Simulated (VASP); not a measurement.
Wanted: the native input for a VASP 6.6.1 run.

```
Task                   : single point
Functional             : PBE
Potentials or basis    : VASP PAW PBE potentials, release 64 (Si, S, Te)
Cutoff                 : 400 eV
k mesh                 : 12 × 12 × 1
Occupations            : fermi-dirac, width 0.02 eV
Spin                   : no spin polarisation
Dipole correction      : yes
Further INCAR settings : ALGO = Normal; EDIFF = 1e-06; NBANDS = 15; NELMDL = -8
```

The structure of SiTeS lies in POSCAR:

```
SiTeS
1.0
    3.3326871898      0.0000000000      0.0000000000
   -1.6663435949      2.8861917693      0.0000000000
    0.0000000000      0.0000000000     31.1290391587
Si S Te
1 1 1
Direct
    0.3333333333      0.6666666667      0.2998291842
    0.6666666667      0.3333333333      0.3422104699
    0.6666666667      0.3333333333      0.2253176665
```

These files were run (other wordings do the same):

INCAR

```
SYSTEM = SiTeS
  ALGO = Normal
  DIPOL = 0.5 0.5 0.289
  EDIFF = 1E-6
  ENCUT = 400
  GGA = PE
  GGA_COMPAT = .False.
  IDIPOL = 3
  ISIF = 2
  ISMEAR = -1
  LASPH = .True.
  LCHARG = .True.
  LDIPOL = .True.
  LELF = .True.
  LREAL = .False.
  LVACPOTAV = .True.
  LVHAR = .True.
  LWAVE = .False.
  NBANDS = 15
  NELM = 120
  NELMDL = -8
  PREC = Accurate
  SIGMA = 0.02
```

KPOINTS

```
k-points
0
Gamma
  12 12 1
  0 0 0
```

Potentials or basis: VASP PAW PBE potentials, release 64 (Si, S, Te).

Launch:

```console
$ cat potpaw_PBE.64/Si/POTCAR potpaw_PBE.64/S/POTCAR potpaw_PBE.64/Te/POTCAR > POTCAR
$ mpirun -np 1 vasp_std > vasp.out
```

Results of the run:

```yaml
Largest_force: 0.219 eV/Å
Band_gap_on_the_k_mesh: zero (bands 8 and 9 overlap by 3.65 eV)
```

Caveat: spin-orbit coupling is left out, which moves the levels of the heavy elements.

Run time: 64 s on 1 thread of AMD EPYC 9R45 96-Core Processor (Zen 5), on a shared host, peak memory 0.32 GiB.
